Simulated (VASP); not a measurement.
# Ag (Fm-3m) in VASP: a series of runs

The runs below take Ag through single point, with PBE.

Program: VASP 6.6.1. These are calculated values, not measurements. Logs are shortened: lines on timing, memory, paths and dates and some standing lists are left out, and cuts for length are marked.

## (1) The cell of the first run

It takes space group Fm-3m (No. 225, cubic). The conventional cell has a = 4.148 Å, b = 4.148 Å, c = 4.148 Å, α = 90.00°, β = 90.00°, γ = 90.00°. Ag (site symmetry m-3m) has 12 Ag at 2.93 Å within 3.9 Å.

## (2) Single point, PBE

The input, INCAR:

```
  ALGO = Normal
  EDIFF = 1E-6
  ENCUT = 500
  GGA = PE
  GGA_COMPAT = False
  ISIF = 2
  ISMEAR = -1
  LASPH = True
  LCHARG = True
  LELF = True
  LREAL = False
  LVHAR = True
  LWAVE = False
  NBANDS = 12
  NELM = 120
  PREC = Accurate
  SIGMA = 0.1
```

The input, KPOINTS:

```
k-points
0
Gamma
  22 22 22
```

The input, POSCAR:

```
Ag
1.0
    0.0000000000      2.0738008241      2.0738008241
    2.0738008241      0.0000000000      2.0738008241
    2.0738008241      2.0738008241      0.0000000000
Ag
1
Direct
    0.5000000000      0.5000000000      0.5000000000
```

Potentials or basis: VASP PAW PBE potentials, release 64 (Ag).

The run is started by

```sh
cat potpaw_PBE.64/Ag/POTCAR > POTCAR
mpirun -np 1 vasp_std > vasp.out
```

OUTCAR:

```text
EDIFF = 1E-6
   ENCUT = 500
   GGA = PE
   ISIF = 2
   ISMEAR = -1
   LASPH = True
   LREAL = False
   NELM = 120
   PREC = Accurate

 ion  position               nearest neighbor table
   1  0.500  0.500  0.500-

  LATTYP: Found a face centered cubic cell.
 ALAT       =     4.1476016482

  Lattice vectors:

 A1 = (   0.0000000000,   2.0738008241,   2.0738008241)
 A2 = (   2.0738008241,   0.0000000000,   2.0738008241)
 A3 = (   2.0738008241,   2.0738008241,   0.0000000000)

Analysis of symmetry for initial positions (statically):
=====================================================================
 Subroutine PRICEL returns:
 Original cell was already a primitive cell.

 Routine SETGRP: Setting up the symmetry group for a
 face centered cubic supercell.

 Subroutine GETGRP returns: Found 48 space group operations
 (whereof 48 operations were pure point group operations)
 out of a pool of 48 trial point group operations.

The static configuration has the point symmetry O_h .

Analysis of symmetry for dynamics (positions and initial velocities):
=====================================================================
 Subroutine PRICEL returns:
 Original cell was already a primitive cell.

 Routine SETGRP: Setting up the symmetry group for a
 face centered cubic supercell.

 Subroutine GETGRP returns: Found 48 space group operations
 (whereof 48 operations were pure point group operations)
 out of a pool of 48 trial point group operations.

The dynamic configuration has the point symmetry O_h .

 Subroutine INISYM returns: Found 48 space group operations
 (whereof 48 operations are pure point group operations),
 and found     1 'primitive' translations

----------------------------------------------------------------------------------------

                                     Primitive cell

  volume of cell :      17.8374

  direct lattice vectors                    reciprocal lattice vectors
     0.000000000  2.073800824  2.073800824    -0.241103193  0.241103193  0.241103193
     2.073800824  0.000000000  2.073800824     0.241103193 -0.241103193  0.241103193
     2.073800824  2.073800824  0.000000000     0.241103193  0.241103193 -0.241103193

  length of vectors
     2.932797251  2.932797251  2.932797251     0.417602980  0.417602980  0.417602980

  position of ions in fractional coordinates (direct lattice)
     0.500000000  0.500000000  0.500000000

  ion indices of the primitive-cell ions
   primitive index   ion index
                 1           1

----------------------------------------------------------------------------------------

 KPOINTS: k-points

Automatic generation of k-mesh.
 Grid dimensions read from file:
 generate k-points for:   22   22   22

 Generating k-lattice:

  Cartesian coordinates                     Fractional coordinates (reciprocal lattice)
    -0.010959236  0.010959236  0.010959236     0.045454545  0.000000000  0.000000000
     0.010959236 -0.010959236  0.010959236     0.000000000  0.045454545  0.000000000
     0.010959236  0.010959236 -0.010959236     0.000000000  0.000000000  0.045454545

  Length of vectors
     0.018981954  0.018981954  0.018981954

  Shift w.r.t. Gamma in fractional coordinates (k-lattice)
     0.000000000  0.000000000  0.000000000

 Subroutine IBZKPT returns following result:
 ===========================================

 Found    328 irreducible k-points:

 Following reciprocal coordinates:
            Coordinates               Weight
  0.000000  0.000000  0.000000      1.000000
  0.045455  0.000000  0.000000      8.000000
  0.090909  0.000000  0.000000      8.000000
  0.136364  0.000000  0.000000      8.000000
  0.181818  0.000000  0.000000      8.000000
  0.227273  0.000000  0.000000      8.000000
[... 16 lines left out ...]
  0.500000  0.045455  0.000000     24.000000
 -0.454545  0.045455  0.000000     24.000000
 [... further k-points ...]
   k-points           NKPTS =    328   k-points in BZ     NKDIM =    328   number of bands    NBANDS=     12
   number of dos      NEDOS =    301   number of ions     NIONS =      1
   total plane-waves  NPLWV =  13824
   dimension x,y,z NGX =    24 NGY =   24 NGZ =   24
   dimension x,y,z NGXF=    48 NGYF=   48 NGZF=   48
   ions per type =               1
   NGX,Y,Z   is equivalent  to a cutoff of  13.60, 13.60, 13.60 a.u.
   NGXF,Y,Z  is equivalent  to a cutoff of  27.21, 27.21, 27.21 a.u.
 SYSTEM =  unknown system
   PREC   = accura    normal or accurate (medium, high low for compatibility)
   ISTART =      0    job   : 0-new  1-cont  2-samecut
   ICHARG =      2    charge: 1-file 2-atom 10-const
   ISPIN  =      1    spin polarized calculation?
   LNONCOLLINEAR =      F non collinear calculations
   LSORBIT =      F    spin-orbit coupling
   LASPH  =      T    aspherical Exc in radial PAW
   ENCUT  =  500.0 eV  36.75 Ry    6.06 a.u.   5.35  5.35  5.35*2*pi/ulx,y,z
   NELM   =    120;   NELMIN=  2; NELMDL= -5     # of ELM steps
   EDIFF  = 0.1E-05   stopping-criterion for ELM
   LREAL  =      F    real-space projection
   EDIFFG = 0.1E-04   stopping-criterion for IOM
   NSW    =      0    number of steps for IOM
   IBRION =     -1    ionic relax: 0-MD 1-quasi-New 2-CG
   NFREE  =      0    steps in history (QN), initial steepest desc. (CG)
   ISIF   =      2    stress and relaxation
   ISYM   =      2    0-nonsym 1-usesym 2-fastsym
   POTIM  = 0.5000    time-step for ionic-motion
   TEBEG  =    0.0;   TEEND  =   0.0 temperature during run
   PSTRESS=    0.0 pullay stress
   NELECT =      11.0000    total number of electrons
   NUPDOWN=      -1.0000    fix difference up-down
   EMIN   =  10.00;   EMAX   =-10.00  energy-range for DOS
   EFERMI =   0.00;   METHOD = LEGACY
   ISMEAR =    -1;   SIGMA  =   0.10  broadening in eV -4-tet -1-fermi 0-gaus
   EFERMI_NEDOS =   21; number of points for ismear=-14 and -15
   IALGO  =     38    algorithm
   IMIX   =      4    mixing-type and parameters
     AMIX     =   0.40;   BMIX     =  1.00
     AMIX_MAG =   1.60;   BMIX_MAG =  1.00
  volume/ion in A,a.u.               =      17.84       120.37
  Fermi-wavevector in a.u.,A,eV,Ry     =   1.393463  2.633263 26.418954  1.941738
  Thomas-Fermi vector in A             =   2.517106
   LORBIT       =      0    0 simple, 1 ext, 2 COOP (PROOUT), +10 PAW based schemes
   GGA     = PE    functional components
   LHFCALC =     F    Hartree Fock is set to
   AEXX    =    0.0000 exact exchange contribution
   IVDW    =     0    specifies the selected vdW correction
   LEPSILON=     F    determine dielectric tensor
   LRPA    =     F    only Hartree local field effects (RPA)
 non-spin polarized calculation
  energy-cutoff  :      500.00
  volume of cell :       17.84
 maximum number of plane-waves:       467
 NGX is ok and might be reduce to    24

 number of electron      11.0000000 magnetization

 Free energy of the ion-electron system (eV)
  ---------------------------------------------------
  ext. energy  EPLUGINS =         0.00000000
  ---------------------------------------------------
  free energy    TOTEN  =        -2.72343587 eV

  energy without entropy =       -2.71581282  energy(sigma->0) =       -2.71962435

 E-fermi :   7.8540     XC(G=0): -11.9424

 val. band max:        7.8228523267   @ k =   0.5000   0.2727   0.0909
 cond. band min:       7.8881007471   @ k =   0.5000   0.3636   0.1364
 fundamental gap:      0.0652484203
 Fermi energy:         7.8539897778

 k-point     1 :       0.0000    0.0000    0.0000
  band No.  band energies     occupation
      1       0.3766      2.00000
      2       3.1702      2.00000
      3       3.1702      2.00000
      4       3.1702      2.00000
      5       4.1241      2.00000
      6       4.1241      2.00000
      7      23.7384      0.00000
      8      27.0497      0.00000
      9      27.0497      0.00000
     10      27.0497      0.00000
     11      31.7501      0.00000
     12      32.6105      0.00000

 k-point     2 :       0.0455    0.0000    0.0000
  band No.  band energies     occupation
      1       0.4392      2.00000
      2       3.1563      2.00000
      3       3.1872      2.00000
      4       3.1872      2.00000
      5       4.1176      2.00000
      6       4.1176      2.00000
      7      23.7458      0.00000
      8      26.4533      0.00000
      9      27.0668      0.00000
     10      27.0668      0.00000
     11      31.8461      0.00000
     12      32.5541      0.00000

 k-point     3 :       0.0909    0.0000    0.0000
  band No.  band energies     occupation
      1       0.6228      2.00000
      2       3.1206      2.00000
      3       3.2337      2.00000
      4       3.2337      2.00000
      5       4.1024      2.00000
      6       4.1024      2.00000
      7      23.6334      0.00000
      8      25.2954      0.00000
      9      27.1088      0.00000
     10      27.1088      0.00000
     11      31.2574      0.00000
     12      32.3517      0.00000
[... 286 lines left out ...]
 k-point    23 :       0.5000    0.0455    0.0000
  band No.  band energies     occupation
      1       1.7331      2.00000
      2       3.1305      2.00000
      3       3.1811      2.00000
      4       4.7319      2.00000
      5       4.8611      2.00000
      6       7.6545      1.76051
      7      11.2586      0.00000
      8      22.9206      0.00000
      9      24.8693      0.00000
     10      24.9595      0.00000
     11      30.2775      0.00000
     12      30.3252      0.00000

 k-point    24 :      -0.4545    0.0455    0.0000
  band No.  band energies     occupation
      1       1.7377      2.00000
      2       3.1378      2.00000
      3       3.1809      2.00000
      4       4.7472      2.00000
      5       4.8219      2.00000
      6       7.4985      1.94443
      7      11.4532      0.00000
      8      22.9218      0.00000
      9      24.7155      0.00000
     10      25.2139      0.00000
     11      30.1729      0.00000
     12      30.3777      0.00000

 [... further k-points ...]

------------------------ aborting loop because EDIFF is reached ----------------------------------------

  FORCE on cell =-STRESS in cart. coord.  units (eV):
  Direction    XX          YY          ZZ          XY          YZ          ZX
  --------------------------------------------------------------------------------------
  -------------------------------------------------------------------------------------
  Total       -0.0074330     -0.0074330     -0.0074330      0.0000000      0.0000000      0.0000000
  in kB       -0.6676417     -0.6676417     -0.6676417      0.0000000      0.0000000      0.0000000
  external PRESSURE =      -0.6676417 kB  Pullay stress =       0.0000000 kB

 VOLUME and BASIS-vectors are now :
 -----------------------------------------------------------------------------
  energy-cutoff  :      500.00
  volume of cell :       17.84
      direct lattice vectors                 reciprocal lattice vectors
     0.000000000  2.073800824  2.073800824    -0.241103193  0.241103193  0.241103193
     2.073800824  0.000000000  2.073800824     0.241103193 -0.241103193  0.241103193
     2.073800824  2.073800824  0.000000000     0.241103193  0.241103193 -0.241103193

 POSITION                                       TOTAL-FORCE (eV/Angst)
 -----------------------------------------------------------------------------------
      2.07380      2.07380      2.07380         0.000000      0.000000      0.000000
 -----------------------------------------------------------------------------------
    total drift:                               -0.000000     -0.000000      0.000000

  FREE ENERGIE OF THE ION-ELECTRON SYSTEM (eV)
  ---------------------------------------------------
  free  energy   TOTEN  =        -2.7234358742 eV

  energy  without entropy=       -2.7158128196  energy(sigma->0) =       -2.71962435
```

Wall time 83 s (1 thread of Intel Xeon 8259CL, shared host); peak memory 0.19 GiB.

Results:

```
Free energy            : -2.7234 eV
Pressure               : -0.1 GPa
Band gap on the k mesh : zero (an odd number of electrons rules out a gap without spin polarisation)
```

Levels at points of the mesh, in eV from the Fermi level:
| k point | band 3 | band 4 | band 5 | band 6 | band 7 | band 8 | band 9 | band 10 |
| --- | --- | --- | --- | --- | --- | --- | --- | --- |
| (0.00, 0.00, 0.00) | -4.68 | -4.68 | -3.73 | -3.73 | 15.88 | 19.20 | 19.20 | 19.20 |
| (0.50, 0.00, 0.00) | -4.70 | -2.99 | -2.99 | -0.31 | 3.32 | 15.11 | 17.37 | 17.37 |
| (0.50, 0.50, 0.00) | -3.03 | -2.80 | -2.80 | 1.61 | 6.36 | 10.40 | 10.40 | 16.62 |

## (3) Single point, PBE

The input, INCAR:

```
SYSTEM = Ag
PREC = Accurate
ENCUT = 500
EDIFF = 1E-6
ISMEAR = -1
SIGMA = 0.15
LREAL = .FALSE.
LASPH = .TRUE.
NELM = 120
ALGO = Normal
ISIF = 2
LWAVE = .FALSE.
LCHARG = .FALSE.
GGA = PE
NBANDS = 12
GGA_COMPAT = .FALSE.
```

The input, KPOINTS:

```
regular mesh
0
G
  24 24 24
  0 0 0
```

The input, POSCAR:

```
Ag
1.0
    0.0000000000      2.0741582016      2.0741582016
    2.0741582016      0.0000000000      2.0741582016
    2.0741582016      2.0741582016      0.0000000000
Ag
1
Direct
    0.5000000000      0.5000000000      0.5000000000
```

Potentials or basis: VASP PAW PBE potentials, release 64 (Ag).

The run is started by

```sh
cat potpaw_PBE.64/Ag/POTCAR > POTCAR
mpirun -np 1 vasp_std > vasp.out
```

OUTCAR:

```text
SYSTEM = Ag
   PREC = Accurate
   ENCUT = 500
   EDIFF = 1E-6
   ISMEAR = -1
   LREAL = .FALSE.
   LASPH = .TRUE.
   NELM = 120
   ISIF = 2
   GGA = PE

 ion  position               nearest neighbor table
   1  0.500  0.500  0.500-

  LATTYP: Found a face centered cubic cell.
 ALAT       =     4.1483164032

  Lattice vectors:

 A1 = (   0.0000000000,   2.0741582016,   2.0741582016)
 A2 = (   2.0741582016,   0.0000000000,   2.0741582016)
 A3 = (   2.0741582016,   2.0741582016,   0.0000000000)

Analysis of symmetry for initial positions (statically):
=====================================================================
 Subroutine PRICEL returns:
 Original cell was already a primitive cell.

 Routine SETGRP: Setting up the symmetry group for a
 face centered cubic supercell.

 Subroutine GETGRP returns: Found 48 space group operations
 (whereof 48 operations were pure point group operations)
 out of a pool of 48 trial point group operations.

The static configuration has the point symmetry O_h .

Analysis of symmetry for dynamics (positions and initial velocities):
=====================================================================
 Subroutine PRICEL returns:
 Original cell was already a primitive cell.

 Routine SETGRP: Setting up the symmetry group for a
 face centered cubic supercell.

 Subroutine GETGRP returns: Found 48 space group operations
 (whereof 48 operations were pure point group operations)
 out of a pool of 48 trial point group operations.

The dynamic configuration has the point symmetry O_h .

 Subroutine INISYM returns: Found 48 space group operations
 (whereof 48 operations are pure point group operations),
 and found     1 'primitive' translations

----------------------------------------------------------------------------------------

                                     Primitive cell

  volume of cell :      17.8466

[... 111 lines left out ...]
   GGA     = PE    functional components
   LHFCALC =     F    Hartree Fock is set to
   AEXX    =    0.0000 exact exchange contribution
   IVDW    =     0    specifies the selected vdW correction
   LEPSILON=     F    determine dielectric tensor
   LRPA    =     F    only Hartree local field effects (RPA)
 non-spin polarized calculation
  energy-cutoff  :      500.00
  volume of cell :       17.85
 maximum number of plane-waves:       469
 NGX is ok and might be reduce to    24

 number of electron      11.0000000 magnetization

 Free energy of the ion-electron system (eV)
  ---------------------------------------------------
  ext. energy  EPLUGINS =         0.00000000
  ---------------------------------------------------
  free energy    TOTEN  =        -2.72825731 eV

  energy without entropy =       -2.70897005  energy(sigma->0) =       -2.71861368

 E-fermi :   7.8506     XC(G=0): -11.9395

 val. band max:        7.8022360174   @ k =   0.5000   0.2500   0.0833
 cond. band min:       7.8638974549   @ k =   0.5000   0.0833   0.0000
 fundamental gap:      0.0616614375
 Fermi energy:         7.8506144902

 k-point     1 :       0.0000    0.0000    0.0000
  band No.  band energies     occupation
      1       0.3734      2.00000
      2       3.1646      2.00000
      3       3.1646      2.00000
      4       3.1646      2.00000
      5       4.1175      2.00000
      6       4.1175      2.00000
      7      23.7303      0.00000
      8      27.0385      0.00000
      9      27.0385      0.00000
     10      27.0385      0.00000
     11      31.7379      0.00000
     12      32.5949      0.00000
[... 331 lines left out ...]
 k-point    24 :       0.4583    0.0417    0.0000
  band No.  band energies     occupation
      1       1.7402      2.00000
      2       3.1408      2.00000
      3       3.1886      2.00000
      4       4.6718      2.00000
      5       4.8361      2.00000
      6       7.0542      1.99016
      7      11.9663      0.00000
      8      23.0049      0.00000
      9      24.9182      0.00000
     10      25.1969      0.00000
     11      30.1947      0.00000
     12      30.3206      0.00000

 [... further k-points ...]

------------------------ aborting loop because EDIFF is reached ----------------------------------------

  FORCE on cell =-STRESS in cart. coord.  units (eV):
  Direction    XX          YY          ZZ          XY          YZ          ZX
  --------------------------------------------------------------------------------------
  -------------------------------------------------------------------------------------
  Total       -0.0081704     -0.0081704     -0.0081704      0.0000000      0.0000000      0.0000000
  in kB       -0.7334949     -0.7334949     -0.7334949      0.0000000      0.0000000      0.0000000
  external PRESSURE =      -0.7334949 kB  Pullay stress =       0.0000000 kB

 VOLUME and BASIS-vectors are now :
 -----------------------------------------------------------------------------
  energy-cutoff  :      500.00
  volume of cell :       17.85
      direct lattice vectors                 reciprocal lattice vectors
     0.000000000  2.074158202  2.074158202    -0.241061651  0.241061651  0.241061651
     2.074158202  0.000000000  2.074158202     0.241061651 -0.241061651  0.241061651
     2.074158202  2.074158202  0.000000000     0.241061651  0.241061651 -0.241061651

 POSITION                                       TOTAL-FORCE (eV/Angst)
 -----------------------------------------------------------------------------------
      2.07416      2.07416      2.07416         0.000000      0.000000      0.000000
 -----------------------------------------------------------------------------------
    total drift:                               -0.000000     -0.000000      0.000000

  FREE ENERGIE OF THE ION-ELECTRON SYSTEM (eV)
  ---------------------------------------------------
  free  energy   TOTEN  =        -2.7282573129 eV

  energy  without entropy=       -2.7089700503  energy(sigma->0) =       -2.71861368
```

stdout:

```text
POSCAR found type information on POSCAR Ag
 POSCAR found :  1 types and       1 ions
 scaLAPACK will be used
 LDA part: xc-table for (Slater+PW92), standard interpolation
 POSCAR, INCAR and KPOINTS ok, starting setup
 FFT: planning ... GRIDC
 FFT: planning ... GRID_SOFT
 FFT: planning ... GRID
 WAVECAR not read
 entering main loop
```

Run time: 1.7 min. Hardware: 1 thread of Intel Xeon 8259CL, shared host; peak memory 0.2 GiB.

What came out:

```yaml
Free_energy: -2.7283 eV
Pressure: -0.1 GPa
Band_gap_on_the_k_mesh: zero (an odd number of electrons rules out a gap without spin polarisation)
```

Levels at points of the mesh, in eV from the Fermi level:
```
           k point  band 3  band 4  band 5  band 6  band 7  band 8  band 9  band 10
(0.00, 0.00, 0.00)   -4.69   -4.69   -3.73   -3.73   15.88   19.19   19.19    19.19
(0.50, 0.00, 0.00)   -4.70   -3.00   -3.00   -0.31    3.32   15.11   17.36    17.36
(0.50, 0.50, 0.00)   -3.03   -2.81   -2.81    1.61    6.35   10.40   10.40    16.61
```

The gap in the log of VASP goes by the Fermi energy; the results here count the filled bands.